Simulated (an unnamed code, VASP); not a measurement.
# Two plane-wave programs on La

```
La
1.0
     3.78255    0.00000    0.00000
    -1.89127    3.27578    0.00000
     0.00000    0.00000   12.03865
La
4
Cartesian
  0.0000 0.0000 0.0000
  0.0000 0.0000 6.0193
  0.0000 2.1839 3.0097
  1.8913 1.0919 9.0290
```

Alike in both runs: task single point; functional r2SCAN; k mesh 9 × 9 × 3; occupations gaussian, width 0.1 eV; no spin polarisation.

```csv
,VASP,unnamed code
version,VASP 6.6.1,unnamed code
potentials or method,"VASP PAW PBE potentials, release 64 (La)","scalar-relativistic, plane waves, PAW"
plane-wave cutoff (eV),520,500
valence electrons in the cell,44,44
```

|  | VASP | unnamed code | unnamed code less VASP |
| --- | --- | --- | --- |
| gap on the k mesh at the Fermi level (eV) | none | none | - |
| pressure (GPa) | 0.1 | 0.0 | -0.08 |

VASP's potentials were made for PBE, not for r2SCAN. A gap of «none» marks a metal or a gap that the smearing closes.

Spin-orbit coupling is off throughout.

How long it took:

|  | VASP | unnamed code |
| --- | --- | --- |
| wall time | not given | 1.9 s |
| run on | 1 core | 8 threads |
| processor | AMD EPYC 7R43 (Zen 3) | Intel Xeon 6975P-C (Granite Rapids) |
| launch command | `mpirun -np 1 vasp_std > vasp.out` | `dft run input.yaml --threads 8 --pin off --max-ram 14336MiB --backend cpu --events-out ev --progress --plain --runs-dir out` |

Each run was timed once on a shared host, so it is rough. A run may also have computed things that aren't shown. The unnamed code was a development build. These times show the scale of the cost.
